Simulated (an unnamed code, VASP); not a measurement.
Ag: VASP beside the unnamed code

```
CELL_PARAMETERS angstrom
0.00000 1.87965 2.20655
1.87965 0.00000 2.20655
1.87965 1.87965 0.00000
ATOMIC_POSITIONS crystal
Ag 0.00000 0.00000 0.00000
```

Change from the starting cell: strain -0.080 along x and y, +0.080 along z, atoms carried along.

Alike in both runs: task single point; functional r2SCAN; k mesh 20 × 20 × 20; occupations gaussian, width 0.15 eV; no spin polarisation.

|  | VASP | unnamed code |
| --- | --- | --- |
| version | VASP 6.6.1 | unnamed code |
| potentials or method | VASP PAW PBE potentials, release 64 (Ag) | scalar-relativistic, plane waves, PAW |
| plane-wave cutoff (eV) | 520 | 500 |
| valence electrons in the cell | 11 | 19 |

The unnamed code gave:

```
gap on the k mesh at the Fermi level (eV)                     : none
pressure (GPa)                                                : 16.0
traceless stress, the component that is largest in VASP (GPa) : -9.04
```

Question: Estimate VASP's values.

Answer: gap on the k mesh at the Fermi level (eV): none; pressure (GPa): 16.4; traceless stress, the component that is largest in VASP (GPa): -9.20.

VASP's potentials were made for PBE, not for r2SCAN. A gap of «none» marks a metal or a gap that the smearing closes. With one functional, cell and mesh, what is left measures potentials, basis and numerics. VASP's potentials hold 11 valence electrons a cell and the unnamed code's 19, so a difference there can come from the potentials and not from the codes.

Cost of the runs:

- unnamed code: 11 s of wall time on 1 thread of an Intel Xeon Platinum 8488C (Sapphire Rapids), started by `dft run input.yaml --threads 1 --pin off --max-ram 2560MiB --backend cpu --events-out ev --progress --plain --runs-dir out`.

Each run was timed once on a host shared with other jobs, which can slow it. A run may also have computed things that aren't shown. The unnamed code was a development build.
